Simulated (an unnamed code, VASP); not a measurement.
## Two plane-wave programs on TiS2

```
Ti S
1.0
     3.41200    0.00000    0.00000
    -1.70600    2.95488    0.00000
     0.00000    0.00000    5.69500
Ti S
1 2
Direct
  0.00000 0.00000 0.00000
  0.33333 0.66667 0.25000
  0.66667 0.33333 0.75000
```

Alike in both runs: task relaxation of cell and atoms; functional PBE; k mesh 18 × 18 × 8; occupations gaussian, width 0.1 eV; no spin polarisation.

|  | VASP | unnamed code |
| --- | --- | --- |
| version | VASP 6.6.1 | unnamed code |
| potentials or method | VASP PAW PBE potentials, release 64 (Ti_sv, S) | scalar-relativistic, plane waves, PAW |
| plane-wave cutoff (eV) | 500 | 420 |
| valence electrons in the cell | 24 | 24 |

```csv
,VASP,unnamed code,unnamed code less VASP
"gap on the k mesh at the Fermi level, each at its own relaxed structure (eV)",none,none,-
relaxed volume (Å³/atom),21.06,22.15,+1.091
relaxed length of the cell vector where the two differ most in proportion (Å),6.262,6.574,+0.3113
```

A gap of «none» marks a metal or a gap that the smearing closes. One of these differences is far larger than is usual between the two programs; its cause wasn't traced.

How long it took:

|  | VASP | unnamed code |
| --- | --- | --- |
| wall time | not given | 183 s |
| run on | 1 core | 1 thread |
| processor | virtual AMD Turin | Intel Xeon Platinum 8375C (Ice Lake) |
| launch command | `mpirun -np 1 vasp_std > vasp.out` | `dft run input.yaml --threads 1 --pin off --max-ram 2560MiB --backend cpu --events-out ev --progress --plain --runs-dir out` |

Each time is that of a single run on a host shared with other jobs, which can slow it. The unnamed code's time covers its whole relaxation, of 12 steps. The unnamed code was a development build.
